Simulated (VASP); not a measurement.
Set up this calculation in VASP 6.6.1, as the native input.

- Task: relaxation of cell and atoms
- Functional: PBE
- Potentials or basis: VASP PAW PBE potentials, release 64 (Be, Cd, Te)
- Cutoff: 600 eV
- k mesh: 2 × 2 × 2
- Occupations: gaussian, width 0.1 eV
- Spin: no spin polarisation
- Dipole correction: no
- Further INCAR settings: ALGO = Normal; EDIFF = 1e-06; IBRION = 2; EDIFFG = -0.025; NSW = 80; ISIF = 3

The structure of BeCd2Te3 lies in POSCAR:

```
BeCd2Te3
1.0
    2.4493379941     -0.0200849764     -7.2921435370
    7.6764605194      0.1639098004     -0.0308953911
    3.6946137642     -6.7604532338     -0.0822404550
Be Cd Te
2 4 6
Direct
    0.9959777786      0.0858978956      0.8575284587
    0.4949131560      0.9271377873      0.1448153453
    0.9994077484      0.4206212142      0.1680976377
    1.0016086466      0.7583421936      0.4771934667
    0.4956870679      0.5810946633      0.8292742525
    0.4944101217      0.2390248020      0.5175016752
    0.8574542994      0.8296022550      0.1229851641
    0.8910174228      0.1190907213      0.5466739658
    0.9029029561      0.4217896147      0.8259841577
    0.3976165127      0.2314756003      0.1924759589
    0.3332097020      0.9734682997      0.8652205603
    0.3857945879      0.6624549530      0.4522493570
```

The input as run:

INCAR

```
PREC = Accurate
ENCUT = 600
EDIFF = 1E-6
ISMEAR = 0
SIGMA = 0.1
LREAL = False
LASPH = True
NELM = 80
ALGO = Normal
ISIF = 3
LWAVE = False
LCHARG = False
GGA = PE
IBRION = 2
NSW = 80
EDIFFG = -0.025
```

KPOINTS

```
Automatic mesh
0
Gamma
  2 2 2
```

Potentials or basis: VASP PAW PBE potentials, release 64 (Be, Cd, Te).

Command:

```sh
$ cat potpaw_PBE.64/Be/POTCAR potpaw_PBE.64/Cd/POTCAR potpaw_PBE.64/Te/POTCAR > POTCAR
$ mpirun -np 1 vasp_std > vasp.out
```

Results of the run:

* Relaxed volume: 31.07 Å³/atom
* Relaxed cell: a = 7.602 Å, b = 7.666 Å, c = 7.748 Å, α = 60.30°, β = 81.23°, γ = 71.89°
* Space group after relaxing (to 0.1 Å): Cc (No. 9)
* Energy gained by relaxing: 31.5 meV/atom
* Ionic steps: 14
* Pressure after relaxing: 0.0 GPa
* Largest force after relaxing: 0.020 eV/Å
* Band gap on the k mesh: 1.24 eV

Caveat: the k points lie up to 0.49 Å⁻¹ apart in the final cell; spin-orbit coupling is left out, which moves the levels of the heavy elements.

Wall time 50 min on 1 thread of Intel Xeon 8259CL (shared host), peak memory 0.74 GiB.
